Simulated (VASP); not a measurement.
The system is PbSe2.

```
CELL_PARAMETERS angstrom
2.01505 1.16339 5.71372
-2.01505 1.16339 5.71372
0.00000 -2.32678 5.71372
ATOMIC_POSITIONS crystal
Pb 0.00000 0.00000 0.00000
Se 0.23628 0.23628 0.23628
Se 0.76372 0.76372 0.76372
```

Base run:

```yaml
Program: VASP 6.6.1
Functional: PBE
Potentials_or_basis: VASP PAW PBE potentials, release 64 (Pb_d, Se)
Cutoff: 500 eV
k_mesh: 6 × 6 × 6
Occupations: methfessel-paxton, width 0.05 eV
Spin: no spin polarisation
```

Its results: band gap on the k mesh zero (bands 13 and 14 overlap by 0.63 eV); pressure 2.6 GPa; largest force 0.306 eV/Å.

Problem. The run is repeated on the same cell with these changes: occupations from methfessel-paxton, width 0.05 eV to fermi-dirac, width 0.5 eV. What comes out?

Solution. Band gap on the k mesh zero (bands 13 and 14 overlap by 0.62 eV); pressure 5.2 GPa; largest force 0.598 eV/Å.

Caveats: semilocal functionals underestimate gaps, and a narrow one can read as zero; spin-orbit coupling is left out, which moves the levels of the heavy elements; the cell stands under pressure (at least some runs); so wide a smearing shifts energies and pressures (at least some runs).

Run times: of two timed runs behind this (PBE single point; inputs of 3 atoms), the shorter took 66 s of wall time and the longer 79 s, on one MPI rank of Intel Xeon 8481C. Launch command: `mpirun -np 1 vasp_std > vasp.out`. The hosts were shared with other jobs.
